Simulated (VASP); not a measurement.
Runs of VASP 6.6.1 on Mn. The structure is that of space group P6/mmm (No. 191), or close to it. The cells are those of the table. This isn't the form of Mn at room conditions, which is a 58-atom cubic cell.

| task | cell | k mesh | cutoff (eV) | gap on the mesh (eV) | pressure (GPa) |
| --- | --- | --- | --- | --- | --- |
| single point | a = 3.714, b = 3.714, c = 2.337 Å, angles 90.0, 90.0, 120.0°, 3 atoms | 11 × 11 × 15 | 520 | none | 33.4 |
| single point | a = 3.965, b = 3.965, c = 2.495 Å, angles 90.0, 90.0, 120.0°, 3 atoms | 11 × 11 × 15 | 520 | none | -28.2 |
| single point | a = 3.659, b = 3.659, c = 2.302 Å, angles 90.0, 90.0, 120.0°, 3 atoms | 11 × 11 × 15 | 520 | none | 56.0 |
| single point | a = 3.818, b = 3.818, c = 2.402 Å, angles 90.0, 90.0, 120.0°, 3 atoms | 9 × 9 × 13 | 520 | none | (a) |
| single point | a = 3.918, b = 3.918, c = 2.465 Å, angles 90.0, 90.0, 120.0°, 3 atoms | 11 × 11 × 15 | 520 | none | -20.7 |
| single point | a = 3.869, b = 3.869, c = 2.434 Å, angles 90.0, 90.0, 120.0°, 3 atoms | 11 × 11 × 15 | 520 | none | -11.2 |
| single point | a = 3.767, b = 3.767, c = 2.370 Å, angles 90.0, 90.0, 120.0°, 3 atoms | 11 × 11 × 15 | 520 | none | (b) |
| relaxation of cell and atoms | relaxed from a = 4.049, b = 4.049, c = 2.482 Å, angles 90.0, 90.0, 120.0°, 3 atoms | 9 × 9 × 13 | 600 | - | 0.0 |

Alike in all rows: level LDA; potentials or basis VASP PAW LDA potentials, release 64 (Mn_pv); no spin polarisation; smearing fermi-dirac 0.1 eV.

Fill in the values left out.

(a) 0.6; (b) 15.3.

Caveats: the run has no spin polarisation; the cell stands under pressure (at least some runs); the cell stands under tension (at least some runs); the highest band is partly filled, so the run has too few bands (at least some runs).

A gap of «none» marks levels without a gap at the run's occupations.

Wall-clock times with 3 atoms in the input: LDA single point (7 runs), 28 to 51 s each; LDA cell relaxation, 2.5 min. They ran on one MPI rank of Intel Xeon 6975P-C (Granite Rapids). Launch command: `mpirun -np 1 vasp_std > vasp.out`. The times give a sense of scale, and aren't a controlled comparison. The hosts were shared with other jobs, which can slow a run.
